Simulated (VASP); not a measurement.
Runs of VASP 6.6.1 on MgO. The structure is that of space group Fm-3m (No. 225), or close to it. The cells are those of the table. 

| task | potentials or basis | cell | cutoff (eV) | gap on the mesh (eV) | pressure (GPa) |
| --- | --- | --- | --- | --- | --- |
| single point | VASP PAW LDA potentials, release 64 (Mg, O) | a = 2.865 Å, angles 60.0°, 2 atoms | 600 | 5.88 | 14.0 |
| relaxation of cell and atoms | VASP PAW LDA potentials, release 64 (Mg, O) | relaxed to 2 GPa from a = 2.941 Å, angles 60.0°, 2 atoms | 600 | 5.27 | 2.0 |
| single point | VASP PAW LDA potentials, release 64 (Mg_sv, O) | a = 2.895 Å, angles 60.0°, 2 atoms | 840 | (b) | (a) |
| single point | VASP PAW LDA potentials, release 64 (Mg_sv, O) | a = 2.849 Å, angles 60.0°, 2 atoms | 840 | 6.07 | 21.1 |

Alike in all rows: level LDA; no spin polarisation; k mesh 10 × 10 × 10; smearing gaussian 0.01 eV.

Task: Estimate the missing entries.

Result: (a) 9.8; (b) 5.54.

Caveats: the cell stands under pressure (at least some runs); the cell is relaxed towards a set pressure, so the run minimises the enthalpy, not the energy (at least some runs).

The runs don't all hold the same shells in valence.

Wall-clock times with 2 atoms in the input: LDA cell relaxation, 14 s; LDA single point (3 runs), 8.3 to 18 s each. They ran on one MPI rank of Intel Xeon 8481C or Intel Xeon Platinum 8259CL (Skylake/Cascade Lake). Launch command: `mpirun -np 1 vasp_std > vasp.out`. This isn't a like-for-like benchmark. The hosts were shared, so the times are rough.
